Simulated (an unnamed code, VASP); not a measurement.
# PbO2: VASP beside the unnamed code

File INCAR:

```
SYSTEM = PbO2
PREC = Accurate
ENCUT = 600
EDIFF = 1E-7
ISMEAR = 0
SIGMA = 0.1
LREAL = .FALSE.
LASPH = .TRUE.
NELM = 80
ALGO = Normal
ISIF = 3
LWAVE = .FALSE.
LCHARG = .FALSE.
GGA = PS
IBRION = 2
NSW = 100
EDIFFG = -0.002
```

KPOINTS

```
Automatic mesh
0
G
  8 8 10
  0 0 0
```

Contents of POSCAR:

```
PbO2
1.0
    4.9981688301      0.0000000000      0.0000000000
    0.0000000000      4.9981688301      0.0000000000
    0.0000000000      0.0000000000      3.4118055157
Pb O
2 4
Direct
    0.0000000000      0.0000000000      0.0000000000
    0.5000000000      0.5000000000      0.5000000000
    0.3076319544      0.3076319544      0.0000000000
    0.1923680456      0.8076319544      0.5000000000
    0.8076319544      0.1923680456      0.5000000000
    0.6923680456      0.6923680456      0.0000000000
```

Input for the unnamed code:

```yaml
crystal:
  lattice:
    - [4.9981688301, 0.0, 0.0]
    - [0.0, 4.9981688301, 0.0]
    - [0.0, 0.0, 3.4118055157]
  atoms:
    - { symbol: Pb, position: [0.0, 0.0, 0.0] }
    - { symbol: Pb, position: [0.5, 0.5, 0.5] }
    - { symbol: O, position: [0.3076319544, 0.3076319544, 0.0] }
    - { symbol: O, position: [0.1923680456, 0.8076319544, 0.5] }
    - { symbol: O, position: [0.8076319544, 0.1923680456, 0.5] }
    - { symbol: O, position: [0.6923680456, 0.6923680456, 0.0] }
basis:
  ecutwfc: 420
kpoints:
  mp_grid: { grid: [8, 8, 10] }
hamiltonian:
  xc: pbesol
  pseudopotentials: { kind: paw, paw: { folder: soft_1 } }
scf:
  occupations: { method: gaussian, width: 0.1 }
output:
  forces: true
  stress: true
  eigenvalues: true
  write_density: true
  write_potential: true
  elf: true
  volumetric_format: npy
relax:
  adjacent_minimum: "off"
  f_tol: 0.002
  max_steps: 80
  cell: { stress_tol: 0.02 }
```

Alike in both runs: task relaxation of cell and atoms; functional PBEsol; k mesh 8 × 8 × 10; occupations gaussian, width 0.1 eV; no spin polarisation.

|  | VASP | unnamed code |
| --- | --- | --- |
| version | VASP 6.6.1 | unnamed code |
| potentials or method | VASP PAW PBE potentials, release 64 (Pb_d, O) | scalar-relativistic, plane waves, PAW |
| plane-wave cutoff (eV) | 600 | 420 |
| valence electrons in the cell | 52 | 52 |

The unnamed code gave:

```
relaxed volume (Å³/atom)                                                      : 14.21
relaxed length of the cell vector where the two differ most in proportion (Å) : 3.412
```

Task: Estimate VASP's values.

Result: Relaxed volume (Å³/atom): 14.22; relaxed length of the cell vector where the two differ most in proportion (Å): 3.414.

VASP's potentials were made for PBE, not for PBEsol, and the unnamed code warns of the same on its side.

Neither program's run includes spin-orbit coupling.

How long it took:

- unnamed code: 4.5 s of wall time on 4 threads of an Intel Xeon 6975P-C (Granite Rapids), started by `dft run input.yaml --threads 4 --pin off --max-ram 10240MiB --backend cpu --events-out ev --progress --plain --runs-dir out`.

Each time is that of a single run on a shared host, so it is rough. The unnamed code's time covers its whole relaxation, of 2 steps. The unnamed code was a development build. These times show the scale of the cost.
